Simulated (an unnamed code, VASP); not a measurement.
## HfN: VASP beside the unnamed code

The input INCAR:

```
SYSTEM = HfN
PREC = Accurate
ENCUT = 520
EDIFF = 1E-6
ISMEAR = 0
SIGMA = 0.15
LREAL = .False.
LASPH = .True.
NELM = 100
ALGO = Normal
ISIF = 2
LWAVE = .False.
LCHARG = .True.
GGA = CA
LELF = .True.
LVHAR = .True.
NBANDS = 23
```

KPOINTS

```
Automatic mesh
0
Gamma
  14 14 10
  0 0 0
```

Contents of POSCAR:

```
HfN
1.0
    0.0000000000     -2.2339756809     -2.2339756809
    0.0000000000      2.2339756809     -2.2339756809
    4.4679513618      0.0000000000      0.0000000000
Hf N
2 2
Direct
    0.5006324743      0.4993675257      0.5000000000
   -0.0006324743      0.0006324743      0.0000000000
    0.5145480545      0.4854519455      0.0000000000
   -0.0145480545      0.0145480545      0.5000000000
```

Input for the unnamed code:

```yaml
crystal:
  lattice:
    - [0.0, -2.2339756809, -2.2339756809]
    - [0.0, 2.2339756809, -2.2339756809]
    - [4.4679513618, 0.0, 0.0]
  atoms:
    - { symbol: Hf, position: [0.5006324743, 0.4993675257, 0.5] }
    - { symbol: Hf, position: [-0.0006324743, 0.0006324743, 0.0] }
    - { symbol: "N", position: [0.5145480545, 0.4854519455, 0.0] }
    - { symbol: "N", position: [-0.0145480545, 0.0145480545, 0.5] }
basis:
  ecutwfc: 520.0
kpoints:
  mp_grid: { grid: [14, 14, 10] }
hamiltonian:
  xc: lda
  pseudopotentials: { kind: paw, paw: { folder: soft_1 } }
scf:
  occupations: { method: gaussian, width: 0.15 }
output:
  forces: true
  stress: true
  eigenvalues: true
```

Change from the starting cell: mode 4 frozen in at +0.000 Å and mode 11 at -0.065 Å (largest displacements).

Alike in both runs: task single point; functional LDA; k mesh 14 × 14 × 10; occupations gaussian, width 0.15 eV; no spin polarisation.

|  | VASP | unnamed code |
| --- | --- | --- |
| version | VASP 6.6.1 | unnamed code |
| potentials or method | VASP PAW LDA potentials, release 64 (Hf_pv, N), cutoff 520 eV | scalar-relativistic, plane waves, PAW |
| valence electrons in the cell | 30 | 62 |

The unnamed code gave:

```
gap on the k mesh at the Fermi level (eV)                     : none
pressure (GPa)                                                : 0.7
traceless stress, the component that is largest in VASP (GPa) : 1.50
rms of the force components (eV/Å)                            : 0.432
```

Which values does VASP return?

gap on the k mesh at the Fermi level (eV): none; pressure (GPa): -0.5; traceless stress, the component that is largest in VASP (GPa): 1.49; rms of the force components (eV/Å): 0.432.

LDA's correlation is that of Perdew and Zunger in VASP and of Perdew and Wang (1992) in the unnamed code. Atom by atom the forces differ by 0.003 eV/Å (rms over components). A gap of «none» marks a metal or a gap that the smearing closes. VASP's potentials hold 30 valence electrons a cell and the unnamed code's 62, so a difference there can come from the potentials and not from the codes.

Spin-orbit coupling is off throughout.

Run times:

|  | VASP | unnamed code |
| --- | --- | --- |
| wall time | not given | 38 s |
| run on | 1 core | 2 threads |
| processor | Intel Xeon 8259CL | Arm Neoverse N1 |
| launch command | `mpirun -np 1 vasp_std > vasp.out` | `dft run input.yaml --threads 2 --pin off --max-ram 4096MiB --backend cpu --events-out ev --progress --plain --runs-dir out` |

Each run was timed once on a host shared with other jobs, which can slow it. A time includes anything else that the run computed. The unnamed code was a development build.
